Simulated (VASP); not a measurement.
# TiH (P6_3mc) in VASP: further runs

TiH is run at these levels: revPBE+D3(BJ); tasks: single point, relaxation of cell and atoms.

Everything below comes from runs of VASP 6.6.1. Logs are shortened: lines on timing, memory, paths and dates and some standing lists are left out, and cuts for length are marked.

## 1. The cell of the first run

It takes space group P6_3mc (No. 186, hexagonal). The conventional cell has a = 2.929 Å, b = 2.929 Å, c = 4.915 Å, α = 90.00°, β = 90.00°, γ = 120.00°. Within 2.4 Å of Ti (site symmetry 3m) lie 4 H at 1.80 to 1.81 Å. Within 2.4 Å of H (site symmetry 3m) lie 4 Ti at 1.80 to 1.81 Å.

## 2. Single point, revPBE+D3(BJ)

File INCAR:

```
SYSTEM = TiH
PREC = Accurate
ENCUT = 500
EDIFF = 1E-6
ISMEAR = 1
SIGMA = 0.05
LREAL = .FALSE.
LASPH = .TRUE.
NELM = 120
ALGO = Normal
ISIF = 2
LWAVE = .FALSE.
LCHARG = .FALSE.
GGA = RE
IVDW = 12
NBANDS = 21
GGA_COMPAT = .FALSE.
```

File KPOINTS:

```
regular mesh
0
G
  6 6 4
  0 0 0
```

File POSCAR:

```
TiH
1.0
    2.9285555243      0.0000000000      0.0000000000
   -1.4642777621      2.5362034804      0.0000000000
    0.0000000000      0.0000000000      4.9150340895
Ti H
2 2
Direct
    0.3333333333      0.6666666667      0.0040701025
    0.6666666667      0.3333333333      0.5040701025
    0.3333333333      0.6666666667      0.3709298975
    0.6666666667      0.3333333333      0.8709298975
```

Potentials or basis: VASP PAW PBE potentials, release 64 (Ti_sv, H).

Command:

```console
$ cat potpaw_PBE.64/Ti_sv/POTCAR potpaw_PBE.64/H/POTCAR > POTCAR
$ mpirun -np 1 vasp_std > vasp.out
```

OUTCAR:

```text
SYSTEM = TiH
   PREC = Accurate
   ENCUT = 500
   EDIFF = 1E-6
   ISMEAR = 1
   LREAL = .FALSE.
   LASPH = .TRUE.
   NELM = 120
   ISIF = 2
   GGA = RE
   IVDW = 12
 IVDW          = 12

 ion  position               nearest neighbor table
   1  0.333  0.667  0.004-   3 1.80   4 1.81   4 1.81   4 1.81
   2  0.667  0.333  0.504-   4 1.80   3 1.81   3 1.81   3 1.81
   3  0.333  0.667  0.371-   1 1.80   2 1.81   2 1.81   2 1.81
   4  0.667  0.333  0.871-   2 1.80   1 1.81   1 1.81   1 1.81

  LATTYP: Found a hexagonal cell.
 ALAT       =     2.9285555243
 C/A-ratio  =     1.6783134377

  Lattice vectors:

 A1 = (   2.9285555243,   0.0000000000,   0.0000000000)
 A2 = (  -1.4642777621,   2.5362034804,   0.0000000000)
 A3 = (   0.0000000000,   0.0000000000,   4.9150340895)

Analysis of symmetry for initial positions (statically):
=====================================================================
 Subroutine PRICEL returns:
 Original cell was already a primitive cell.

 Routine SETGRP: Setting up the symmetry group for a
 hexagonal supercell.

 Subroutine GETGRP returns: Found 12 space group operations
 (whereof  6 operations were pure point group operations)
 out of a pool of 24 trial point group operations.

The static configuration has the point symmetry C_3v.
 The point group associated with its full space group is C_6v.

Analysis of symmetry for dynamics (positions and initial velocities):
=====================================================================
 Subroutine PRICEL returns:
 Original cell was already a primitive cell.

 Routine SETGRP: Setting up the symmetry group for a
 hexagonal supercell.

 Subroutine GETGRP returns: Found 12 space group operations
 (whereof  6 operations were pure point group operations)
 out of a pool of 24 trial point group operations.

The dynamic configuration has the point symmetry C_3v.
 The point group associated with its full space group is C_6v.

 Subroutine INISYM returns: Found 12 space group operations
 (whereof  6 operations are pure point group operations),
 and found     1 'primitive' translations

----------------------------------------------------------------------------------------

                                     Primitive cell

  volume of cell :      36.5060

  direct lattice vectors                    reciprocal lattice vectors
     2.928555524  0.000000000  0.000000000     0.341465269  0.197145065  0.000000000
    -1.464277762  2.536203480  0.000000000     0.000000000  0.394290130  0.000000000
     0.000000000  0.000000000  4.915034089     0.000000000  0.000000000  0.203457388

  length of vectors
     2.928555524  2.928555524  4.915034089     0.394290130  0.394290130  0.203457388

  position of ions in fractional coordinates (direct lattice)
     0.333333333  0.666666667  0.004070103
     0.666666667  0.333333333  0.504070103
     0.333333333  0.666666667  0.370929897
     0.666666667  0.333333333  0.870929897

  ion indices of the primitive-cell ions
   primitive index   ion index
                 1           1
                 2           2
                 3           3
                 4           4

----------------------------------------------------------------------------------------

 KPOINTS: regular mesh

Automatic generation of k-mesh.
 Grid dimensions read from file:
 generate k-points for:    6    6    4

 Generating k-lattice:

  Cartesian coordinates                     Fractional coordinates (reciprocal lattice)
     0.056910878  0.032857511  0.000000000     0.166666667 -0.000000000  0.000000000
     0.000000000  0.065715022  0.000000000     0.000000000  0.166666667  0.000000000
     0.000000000  0.000000000  0.050864347     0.000000000  0.000000000  0.250000000

  Length of vectors
     0.065715022  0.065715022  0.050864347

  Shift w.r.t. Gamma in fractional coordinates (k-lattice)
     0.000000000  0.000000000  0.000000000

 Subroutine IBZKPT returns following result:
 ===========================================

 Found     21 irreducible k-points:

 Following reciprocal coordinates:
            Coordinates               Weight
  0.000000  0.000000  0.000000      1.000000
  0.166667  0.000000  0.000000      6.000000
  0.333333  0.000000  0.000000      6.000000
  0.500000  0.000000  0.000000      3.000000
  0.166667  0.166667  0.000000      6.000000
  0.333333  0.166667  0.000000     12.000000
[... 13 lines left out ...]
  0.333333  0.166667  0.500000     12.000000
  0.333333  0.333333  0.500000      2.000000
   k-points           NKPTS =     21   k-points in BZ     NKDIM =     21   number of bands    NBANDS=     21
   number of dos      NEDOS =    301   number of ions     NIONS =      4
   total plane-waves  NPLWV =  20736
   dimension x,y,z NGX =    24 NGY =   24 NGZ =   36
   dimension x,y,z NGXF=    48 NGYF=   48 NGZF=   72
   ions per type =               2   2
   NGX,Y,Z   is equivalent  to a cutoff of  13.62, 13.62, 12.18 a.u.
[... 88 lines left out ...]
     20      12.4924      0.00000
     21      15.1311      0.00000

 k-point     3 :       0.3333    0.0000    0.0000
  band No.  band energies     occupation
      1     -48.2350      2.00000
      2     -48.1788      2.00000
      3     -24.6956      2.00000
      4     -24.6157      2.00000
      5     -24.5488      2.00000
      6     -24.3953      2.00000
[... 13 lines left out ...]
     20      13.8541      0.00000
     21      14.8710      0.00000

 k-point     4 :       0.5000    0.0000    0.0000
  band No.  band energies     occupation
      1     -48.2027      2.00000
      2     -48.1710      2.00000
      3     -24.8252      2.00000
      4     -24.7372      2.00000
      5     -24.4576      2.00000
      6     -24.4289      2.00000
[... 13 lines left out ...]
     20      12.5789      0.00000
     21      15.2077      0.00000

 k-point     5 :       0.1667    0.1667    0.0000
  band No.  band energies     occupation
      1     -48.2495      2.00000
      2     -48.1844      2.00000
      3     -24.6152      2.00000
      4     -24.5611      2.00000
      5     -24.5536      2.00000
      6     -24.3844      2.00000
[... 13 lines left out ...]
     20      13.7220      0.00000
     21      15.0747      0.00000

 k-point     6 :       0.3333    0.1667    0.0000
  band No.  band energies     occupation
      1     -48.2029      2.00000
      2     -48.1707      2.00000
      3     -24.7514      2.00000
      4     -24.6839      2.00000
      5     -24.4925      2.00000
      6     -24.4566      2.00000
[... 13 lines left out ...]
     20      13.8843      0.00000
     21      15.5757      0.00000

 k-point     7 :       0.3333    0.3333    0.0000
  band No.  band energies     occupation
      1     -48.1768      2.00000
      2     -48.1768      2.00000
      3     -24.6723      2.00000
      4     -24.6440      2.00000
      5     -24.6440      2.00000
      6     -24.5124      2.00000
[... 13 lines left out ...]
     20      13.8968      0.00000
     21      14.0809      0.00000
[... 219 lines left out ...]
      1     -48.2069      2.00000
      2     -48.2069      2.00000
      3     -24.7158      2.00000
      4     -24.7158      2.00000
      5     -24.3418      2.00000
      6     -24.3418      2.00000
[... 13 lines left out ...]
     20      11.5603      0.00000
     21      17.2204      0.00000

 k-point    18 :       0.5000    0.0000    0.5000
  band No.  band energies     occupation
      1     -48.1868      2.00000
      2     -48.1868      2.00000
      3     -24.8367      2.00000
      4     -24.8367      2.00000
      5     -24.3704      2.00000
      6     -24.3704      2.00000
[... 13 lines left out ...]
     20      11.9300      0.00000
     21      15.9350      0.00000

 k-point    19 :       0.1667    0.1667    0.5000
  band No.  band energies     occupation
      1     -48.2170      2.00000
      2     -48.2170      2.00000
      3     -24.6340      2.00000
      4     -24.6340      2.00000
      5     -24.3717      2.00000
      6     -24.3717      2.00000
[... 13 lines left out ...]
     20      11.5608      0.00000
     21      17.7274      0.00000

 k-point    20 :       0.3333    0.1667    0.5000
  band No.  band energies     occupation
      1     -48.1868      2.00000
      2     -48.1868      2.00000
      3     -24.7724      2.00000
      4     -24.7724      2.00000
      5     -24.4578      2.00000
      6     -24.4578      2.00000
[... 13 lines left out ...]
     20      12.5155      0.00000
     21      16.5296      0.00000

 k-point    21 :       0.3333    0.3333    0.5000
  band No.  band energies     occupation
      1     -48.1767      2.00000
      2     -48.1767      2.00000
      3     -24.7221      2.00000
      4     -24.7221      2.00000
      5     -24.5929      2.00000
      6     -24.5929      2.00000
[... 13 lines left out ...]
     20      13.8045      0.00000
     21      16.2050      0.00000

------------------------ aborting loop because EDIFF is reached ----------------------------------------

 Edisp (eV)   -2.91503

 E8    (eV) :    -2.0193

  FORCE on cell =-STRESS in cart. coord.  units (eV):
  Direction    XX          YY          ZZ          XY          YZ          ZX
  --------------------------------------------------------------------------------------
  -------------------------------------------------------------------------------------
  Total       1.11267     1.11267     1.08042     0.00000     0.00000    -0.00000
  in kB      48.83312    48.83312    47.41760     0.00000     0.00000    -0.00000
  external pressure =       48.36 kB  Pullay stress =        0.00 kB

 VOLUME and BASIS-vectors are now :
 -----------------------------------------------------------------------------
  energy-cutoff  :      500.00
  volume of cell :       36.51
      direct lattice vectors                 reciprocal lattice vectors
     2.928555524  0.000000000  0.000000000     0.341465269  0.197145065  0.000000000
    -1.464277762  2.536203480  0.000000000     0.000000000  0.394290130  0.000000000
     0.000000000  0.000000000  4.915034089     0.000000000  0.000000000  0.203457388

 POSITION                                       TOTAL-FORCE (eV/Angst)
 -----------------------------------------------------------------------------------
     -0.00000      1.69080      0.02000         0.000000      0.000000      0.001574
      1.46428      0.84540      2.47752        -0.000000     -0.000000      0.001574
     -0.00000      1.69080      1.82313        -0.000000     -0.000000     -0.001574
      1.46428      0.84540      4.28065        -0.000000      0.000000     -0.001574
 -----------------------------------------------------------------------------------
    total drift:                               -0.000000      0.000000     -0.000344

  FREE ENERGIE OF THE ION-ELECTRON SYSTEM (eV)
  ---------------------------------------------------
  free  energy   TOTEN  =       -25.4164976638 eV

  energy  without entropy=      -25.4143317418  energy(sigma->0) =      -25.41577569
```

It took 9.3 s on 1 thread of AMD EPYC 9R45 (Zen 5), shared host; peak memory 0.14 GiB.

What came out:

| Quantity | Value |
| --- | --- |
| Free energy | -25.4165 eV |
| Pressure | 4.8 GPa |
| Band gap on the k mesh | zero (band 13 reaches 9.07 eV, above the bottom of band 14 at 7.58 eV) |
| Dispersion energy per atom | -0.729 eV |

Caveat: the k points lie up to 0.41 Å⁻¹ apart; the PAW data sets were made with another functional, which shifts forces and pressure a little; pairwise dispersion overbinds metals, which lowers pressure and volume.

## 3. Single point, revPBE+D3(BJ)

This run uses another cell than the first one, of 9.44 Å³/atom, 1.034 times its volume.

File INCAR:

```
ALGO     = Normal         # electronic algorithm
EDIFF    = 1E-6           # SCF threshold, eV
ENCUT    = 500            # plane-wave cutoff, eV
GGA      = RE             # functional
GGA_COMPAT= F            
ISIF     = 2              # what is computed and relaxed
ISMEAR   = 1              # smearing method
IVDW     = 12             # dispersion correction
LASPH    = T              # aspherical terms in the spheres
LCHARG   = F              # write CHGCAR
LREAL    = F              # projectors in reciprocal space
LWAVE    = F              # write WAVECAR
NBANDS   = 21             # bands
NELM     = 120            # most SCF steps
PREC     = Accurate       # precision mode
SIGMA    = 0.05           # smearing width, eV
```

File KPOINTS:

```
k-points
0
Gamma
  6 6 4
```

File POSCAR:

```
TiH
1.0
    2.9603292954      0.0000000000      0.0000000000
   -1.4801646477      2.5637203734      0.0000000000
    0.0000000000      0.0000000000      4.9743634952
Ti H
2 2
Direct
    0.3333333333      0.6666666667      0.0042749920
    0.6666666667      0.3333333333      0.5042749920
    0.3333333333      0.6666666667      0.3707250080
    0.6666666667      0.3333333333      0.8707250080
```

Potentials or basis: VASP PAW PBE potentials, release 64 (Ti_sv, H).

Command:

```console
$ cat potpaw_PBE.64/Ti_sv/POTCAR potpaw_PBE.64/H/POTCAR > POTCAR
$ mpirun -np 1 vasp_std > vasp.out
```

Wall time 9.4 s (1 thread of AMD EPYC 9R45 (Zen 5), shared host); peak memory 0.14 GiB.

Results (log left out):

```yaml
Free_energy: -25.4363 eV
Pressure: -0.1 GPa
Band_gap_on_the_k_mesh: zero (band 13 reaches 8.71 eV, above the bottom of band 14 at 7.27 eV)
Dispersion_energy_per_atom: -0.703 eV
```

Stress tensor (GPa, compression positive):
```
-0.09  0.00  0.00
 0.00 -0.09  0.00
 0.00  0.00 -0.17
```

Levels at points of the mesh, in eV from the Fermi level:
| k point | band 9 | band 10 | band 11 | band 12 | band 13 | band 14 | band 15 | band 16 | band 17 | band 18 |
| --- | --- | --- | --- | --- | --- | --- | --- | --- | --- | --- |
| (0.00, 0.00, 0.00) | -9.12 | -6.55 | -1.23 | 0.21 | 0.47 | 0.47 | 0.84 | 0.84 | 1.66 | 1.66 |
| (0.50, 0.00, 0.00) | -6.52 | -5.75 | -2.05 | -1.90 | -0.03 | 0.53 | 0.56 | 3.06 | 3.19 | 3.26 |
| (0.00, 0.00, 0.50) | -7.80 | -7.80 | -1.10 | -1.10 | 0.46 | 0.46 | 0.46 | 0.46 | 2.53 | 2.53 |
| (0.50, 0.00, 0.50) | -6.02 | -6.02 | -2.12 | -2.12 | 0.16 | 0.16 | 1.59 | 1.59 | 3.18 | 3.18 |

Caveat: the k points lie up to 0.41 Å⁻¹ apart; the PAW data sets were made with another functional, which shifts forces and pressure a little; pairwise dispersion overbinds metals, which lowers pressure and volume.

## 4. Relaxation of cell and atoms, revPBE+D3(BJ)

This run uses another cell than the first one, of 11.16 Å³/atom, 1.222 times its volume.

File INCAR:

```
ALGO = Normal
EDIFF = 1E-7
EDIFFG = -0.01
ENCUT = 500
GGA = RE
GGA_COMPAT = F
IBRION = 2
ISIF = 3
ISMEAR = 1
IVDW = 12
LASPH = T
LCHARG = F
LREAL = F
LWAVE = F
NELM = 120
NELMIN = 4
NSW = 80
PREC = Accurate
SIGMA = 0.05
```

KPOINTS is that of step 3.

File POSCAR:

```
TiH
1.0
    3.1600000000      0.0000000000      0.0000000000
   -1.5800000000      2.7366402760      0.0000000000
    0.0000000000      0.0000000000      5.1602800000
Ti H
2 2
Direct
    0.3333333333      0.6666666667      0.0000000000
    0.6666666667      0.3333333333      0.5000000000
    0.3333333333      0.6666666667      0.3750000000
    0.6666666667      0.3333333333      0.8750000000
```

Command:

```console
$ cat potpaw_PBE.64/Ti_sv/POTCAR potpaw_PBE.64/H/POTCAR > POTCAR
$ mpirun -np 1 vasp_std > vasp.out
```

Run time: 57 s. Hardware: 1 thread of AMD EPYC 9R45 (Zen 5), shared host; peak memory 0.15 GiB.

The run converged. Its results:

```
Free energy                            : -25.4427 eV
Relaxed volume                         : 9.43 Å³/atom
Relaxed cell                           : a = 2.962 Å, b = 2.962 Å, c = 4.966 Å, α = 90.00°, β = 90.00°, γ = 120.00°
Space group after relaxing (to 0.05 Å) : P6_3mc (No. 186)
Energy gained by relaxing              : 106.3 meV/atom
Ionic steps                            : 10
Pressure after relaxing                : 0.1 GPa
Largest force after relaxing           : 0.006 eV/Å
Band gap on the k mesh                 : zero (band 13 reaches 8.71 eV, above the bottom of band 14 at 7.27 eV)
Dispersion energy per atom             : -0.704 eV
```

Forces in eV/Å, atoms in the order of the input:
```
Ti   0.000  0.000  0.006
Ti   0.000  0.000  0.006
H    0.000  0.000 -0.006
H    0.000  0.000 -0.006
```

Step by step:
```tsv
step	energy change (eV)	largest force (eV/Å)	pressure (GPa)	volume (Å³)
1	0.0000	0.0527	-16.89	44.62
2	-0.4199	0.0846	1.06	37.45
3	-0.4207	0.0827	0.10	37.71
4	-0.4206	0.0818	-0.38	37.84
5	-0.4221	0.0536	-0.39	37.84
6	-0.4236	0.0079	-0.38	37.84
7	-0.4238	0.0907	-0.31	37.84
8	-0.4242	0.0422	-0.33	37.84
9	-0.4252	0.0015	0.06	37.73
10	-0.4252	0.0059	0.10	37.72
```

Final structure:
```xyz
4
Lattice="2.9617 0.0000 0.0000 -1.4808 2.5649 0.0000 0.0000 0.0000 4.9657" Properties=species:S:1:pos:R:3 pbc="T T T"
Ti    0.0000    1.7099    0.0195
Ti    1.4808    0.8550    2.5023
H     0.0000    1.7099    1.8427
H     1.4808    0.8550    4.3255
```

Levels at points of the mesh, in eV from the Fermi level:
| k point | band 10 | band 11 | band 12 | band 13 | band 14 | band 15 | band 16 | band 17 |
| --- | --- | --- | --- | --- | --- | --- | --- | --- |
| (0.00, 0.00, 0.00) | -6.56 | -1.21 | 0.22 | 0.47 | 0.47 | 0.83 | 0.83 | 1.65 |
| (0.50, 0.00, 0.00) | -5.76 | -2.05 | -1.90 | -0.03 | 0.52 | 0.57 | 3.06 | 3.19 |
| (0.00, 0.00, 0.50) | -7.81 | -1.10 | -1.10 | 0.45 | 0.45 | 0.45 | 0.45 | 2.53 |
| (0.50, 0.00, 0.50) | -6.02 | -2.12 | -2.12 | 0.16 | 0.16 | 1.59 | 1.59 | 3.20 |

Caveat: the k points lie up to 0.41 Å⁻¹ apart in the final cell; the volume moved by over 15 % at a fixed basis, so the end points are rough; the PAW data sets were made with another functional, which shifts forces and pressure a little; pairwise dispersion overbinds metals, which lowers pressure and volume.

## 5. Summary

| task | cell | gap on the mesh (eV) | pressure (GPa) |
| --- | --- | --- | --- |
| single point | a = 2.929, b = 2.929, c = 4.915 Å, angles 90.0, 90.0, 120.0°, 4 atoms | none | 4.8 |
| single point | a = 2.960, b = 2.960, c = 4.974 Å, angles 90.0, 90.0, 120.0°, 4 atoms | none | -0.1 |
| relaxation of cell and atoms | relaxed from a = 3.160, b = 3.160, c = 5.160 Å, angles 90.0, 90.0, 120.0°, 4 atoms | none | 0.1 |

Alike in all rows: level revPBE+D3(BJ); potentials or basis VASP PAW PBE potentials, release 64 (Ti_sv, H); no spin polarisation; k mesh 6 × 6 × 4; cutoff (eV) 500; smearing methfessel-paxton 0.05 eV.

Caveats: all runs use coarse meshes; the PAW data sets were made with another functional, which shifts forces and pressure a little; pairwise dispersion overbinds metals, which lowers pressure and volume; the volume moved by over 15 % at a fixed basis, so the end points are rough (some runs).

Absolute energies hang on the potentials; compare differences alone.
